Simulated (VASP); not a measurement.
## Al5N: single point with PBE

Crystal: Al5N.

```
CELL_PARAMETERS angstrom
0.00000 3.56670 3.56670
3.56670 0.00000 3.56670
3.56670 3.56670 0.00000
ATOMIC_POSITIONS crystal
Al 0.37197 0.87601 0.87601
Al 0.87601 0.87601 0.87601
Al 0.25000 0.25000 0.25000
Al 0.87601 0.87601 0.37197
Al 0.87601 0.37197 0.87601
N 0.50000 0.50000 0.50000
```

The cell was generated, and may not be a known phase.

```yaml
Program: VASP 6.6.1
Task: single point
Functional: PBE
Potentials_or_basis: VASP PAW PBE potentials, release 64 (Al, N)
Cutoff: 600 eV
k_mesh: 4 × 4 × 4
Occupations: gaussian, width 0.1 eV
Spin: no spin polarisation
Dipole_correction: no
Further_INCAR_settings: ALGO = Normal; EDIFF = 1e-06; NBANDS = 19
```

| Property | Result |
| --- | --- |
| Pressure | 5.8 GPa |
| Largest force | 0.263 eV/Å |
| Band gap on the k mesh | zero (bands 10 and 11 overlap by 1.40 eV) |

Forces in eV/Å, atoms in the order of the input:
```
Al  -0.152  0.152  0.152
Al  -0.152 -0.152 -0.152
Al   0.000  0.000  0.000
Al   0.152  0.152 -0.152
Al   0.152 -0.152  0.152
N    0.000  0.000  0.000
```

Levels at points of the mesh, in eV from the Fermi level:
```
           k point  band 7  band 8  band 9  band 10  band 11  band 12  band 13  band 14
(0.00, 0.00, 0.00)   -2.35   -2.35   -2.35    -1.91    -0.88    -0.88    -0.88     0.27
(0.50, 0.00, 0.00)   -3.43   -3.43   -1.01     0.38     0.52     0.52     2.24     2.24
(0.50, 0.50, 0.00)   -1.66   -0.42   -0.23    -0.23     2.31     2.50     2.51     2.51
```

It took 19 s on 1 thread of Intel(R) Xeon(R) Processor (Emerald Rapids), on a shared host, peak memory 0.23 GiB.

Caveat: the k points lie up to 0.38 Å⁻¹ apart, too coarse for converged energies and pressures of a metal.
